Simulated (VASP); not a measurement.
Here is a VASP 6.6.1 calculation.

INCAR

```
SYSTEM = BH3
ALGO = Normal
EDIFF = 1E-7
ENCUT = 520
GGA = PE
ISIF = 2
ISMEAR = 0
ISYM = 0
LASPH = .True.
LCHARG = .False.
LREAL = .False.
LWAVE = .False.
NBANDS = 11
NELM = 60
PREC = Accurate
SIGMA = 0.005
```

File KPOINTS:

```
k-points
0
Gamma
  1 1 1
  0 0 0
```

The input POSCAR:

```
BH3
1.0
   15.0000000000      0.0000000000      0.0000000000
    0.0000000000     15.5000000000      0.0000000000
    0.0000000000      0.0000000000     16.0000000000
B H
1 3
Direct
    0.4999998410      0.4999984030      0.4999982852
    0.5798485544      0.4994767190      0.4985728164
    0.4605821194      0.5671713473      0.5023859181
    0.4595694852      0.4333535307      0.4990429803
```

Potentials or basis: VASP PAW PBE potentials, release 64 (B, H).

Launch:

```bash
$ cat potpaw_PBE.64/B/POTCAR potpaw_PBE.64/H/POTCAR > POTCAR
$ mpirun -np 1 vasp_gam > vasp.out
```

(1) What does it give for the gap between the frontier levels?

(2) Predict the largest force.

Results:

(1) 5.41 eV.

(2) 0.010 eV/Å.

Run time: the PBE single point behind this (4 atoms in its input) took 7.2 min on one MPI rank of Intel Xeon Platinum 8175M (Skylake/Cascade Lake). The host was shared, so the time is rough.
